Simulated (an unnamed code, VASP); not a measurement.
## TiC: VASP beside the unnamed code

Contents of INCAR:

```
ALGO = Normal
EDIFF = 1E-7
ENCUT = 520
GGA = PS
ISIF = 2
ISMEAR = 0
LASPH = True
LCHARG = False
LREAL = False
LWAVE = False
NBANDS = 15
NELM = 100
PREC = Accurate
SIGMA = 0.15
```

KPOINTS

```
k-points
0
Gamma
  24 24 24
```

Contents of POSCAR:

```
TiC
1.0
    0.0000000000      2.1466854677      2.1466854677
    2.1466854677      0.0000000000      2.1466854677
    2.1466854677      2.1466854677      0.0000000000
Ti C
1 1
Direct
    0.0000000000      0.0000000000      0.0000000000
    0.5436719778      0.5436719778      0.4563280222
```

Input for the unnamed code:

```yaml
crystal:
  lattice:
    - [0.0, 2.1466854677, 2.1466854677]
    - [2.1466854677, 0.0, 2.1466854677]
    - [2.1466854677, 2.1466854677, 0.0]
  atoms:
    - { symbol: Ti, position: [0.0, 0.0, 0.0] }
    - { symbol: C, position: [0.5436719778, 0.5436719778, 0.4563280222] }
basis:
  ecutwfc: 420
kpoints:
  mp_grid: { grid: [24, 24, 24] }
hamiltonian:
  xc: pbesol
scf:
  occupations: { method: gaussian, width: 0.15 }
output:
  forces: true
  stress: true
  eigenvalues: true
```

Change from the starting cell: all C atoms moved +0.188 Å, as atom 2 along Cartesian [0 0 1].

Alike in both runs: task single point; functional PBEsol; k mesh 24 × 24 × 24; occupations gaussian, width 0.15 eV; no spin polarisation.

|  | VASP | unnamed code |
| --- | --- | --- |
| version | VASP 6.6.1 | unnamed code |
| potentials or method | VASP PAW PBE potentials, release 64 (Ti_sv, C) | scalar-relativistic, plane waves, PAW |
| plane-wave cutoff (eV) | 520 | 420 |
| valence electrons in the cell | 16 | 16 |

|  | VASP | unnamed code | unnamed code less VASP |
| --- | --- | --- | --- |
| gap on the k mesh at the Fermi level (eV) | none | none | - |
| pressure (GPa) | 4.8 | 4.6 | -0.25 |
| traceless stress, the component that is largest in VASP (GPa) | 8.21 | 8.14 | -0.074 |
| rms of the force components (eV/Å) | 1.161 | 1.156 | -0.0050 |

VASP's potentials were made for PBE, not for PBEsol. Atom by atom the forces differ by 0.005 eV/Å (rms over components). A gap of «none» marks a metal or a gap that the smearing closes.

Cost of the runs:

|  | VASP | unnamed code |
| --- | --- | --- |
| wall time | not given | 15 s |
| run on | 1 core | 1 thread |
| processor | Intel Xeon Platinum 8259CL (Skylake/Cascade Lake) | Intel Xeon Platinum 8488C (Sapphire Rapids) |
| launch command | `mpirun -np 1 vasp_std > vasp.out` | `dft run input.yaml --threads 1 --pin off --max-ram 2560MiB --backend cpu --events-out ev --progress --plain --runs-dir out` |

Each run was timed once on a shared host, so it is rough. A time includes anything else that the run computed. The unnamed code was a development build. These times show the scale of the cost.
